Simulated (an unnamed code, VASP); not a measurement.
Two plane-wave programs on Nb3CrGa

Contents of INCAR:

```
SYSTEM = Nb3CrGa
ALGO = Normal
EDIFF = 1E-6
EDIFFG = -0.04
ENCUT = 600
GGA = PE
IBRION = 2
ISIF = 3
ISMEAR = 0
ISPIN = 2
LASPH = .True.
LCHARG = .False.
LMAXMIX = 4
LORBIT = 11
LREAL = .False.
LWAVE = .False.
MAGMOM = 0 0 0 3.17 0
NELM = 150
NSW = 90
PREC = Accurate
SIGMA = 0.1
```

Contents of KPOINTS:

```
k-points
0
Gamma
  4 4 4
  0 0 0
```

Contents of POSCAR:

```
Nb3CrGa
1.0
    4.1770797481      0.0000000000      0.0000000000
    0.0000000000      4.1770797481      0.0000000000
    0.0000000000      0.0000000000      4.1770797481
Nb Cr Ga
3 1 1
Direct
    0.0000000000      0.5000000000      0.5000000000
    0.5000000000      0.0000000000      0.5000000000
    0.5000000000      0.5000000000      0.0000000000
    0.0000000000      0.0000000000      0.0000000000
    0.5000000000      0.5000000000      0.5000000000
```

Input for the unnamed code:

```yaml
crystal:
  lattice:
    - [4.1770797481, 0.0, 0.0]
    - [0.0, 4.1770797481, 0.0]
    - [0.0, 0.0, 4.1770797481]
  atoms:
    - { symbol: Nb, position: [0.0, 0.5, 0.5] }
    - { symbol: Nb, position: [0.5, 0.0, 0.5] }
    - { symbol: Nb, position: [0.5, 0.5, 0.0] }
    - { symbol: Cr, position: [0.0, 0.0, 0.0], spin: 3.17 }
    - { symbol: Ga, position: [0.5, 0.5, 0.5] }
basis:
  ecutwfc: 420
kpoints:
  mp_grid: { grid: [4, 4, 4] }
hamiltonian:
  xc: pbe
scf:
  occupations: { method: gaussian, width: 0.1 }
  lower_state_search: "off"
output:
  forces: true
  stress: true
  eigenvalues: true
  populations: true
magnetization:
  spin_polarized: true
relax:
  adjacent_minimum: "off"
  f_tol: 0.04
  max_steps: 70
  cell: { stress_tol: 0.4 }
```

Alike in both runs: task relaxation of cell and atoms; functional PBE; k mesh 4 × 4 × 4; occupations gaussian, width 0.1 eV; collinear spin.

|  | VASP | unnamed code |
| --- | --- | --- |
| version | VASP 6.6.1 | unnamed code |
| potentials or method | VASP PAW PBE potentials, release 64 (Nb_sv, Cr_pv, Ga_d), cutoff 600 eV | scalar-relativistic, plane waves, PAW |
| valence electrons in the cell | 64 | 66 |

```csv
,VASP,unnamed code,unnamed code less VASP
"gap on the k mesh at the Fermi level, each at its own relaxed structure (eV)",none,none,-
net moment per atom (μB),0.14,0.70,+0.562
size of the moment on the site where the two differ most (μB),0.09,3.89,+3.805
relaxed volume (Å³/atom),20.71,21.36,+0.642
relaxed length of the cell vector where the two differ most in proportion (Å),4.696,4.744,+0.0480
```

The net moments are unlike, so the other rows may belong to different states. Site moments also hang on the region over which each program counts them. A gap of «none» marks a metal or a gap that the smearing closes. VASP's potentials hold 64 valence electrons a cell and the unnamed code's 66, so a difference there can come from the potentials and not from the codes.

The k mesh is coarse, so the values compare programs but aren't converged. Noted on VASP's run: the volume moved by over 15 %.

Time and hardware:

|  | unnamed code | VASP |
| --- | --- | --- |
| wall time | 39 s | not given |
| run on | 1 thread | 1 core |
| processor | Arm Neoverse V2 | Intel Xeon Platinum 8488C (Sapphire Rapids) |
| launch command | `dft run input.yaml --threads 1 --pin off --max-ram 2560MiB --backend cpu --events-out ev --progress --plain --runs-dir out` | `mpirun -np 1 vasp_std > vasp.out` |

Each run was timed once on a shared host, so it is rough. The unnamed code's time covers its whole relaxation, of 8 steps. The unnamed code was a development build. These times show the scale of the cost.
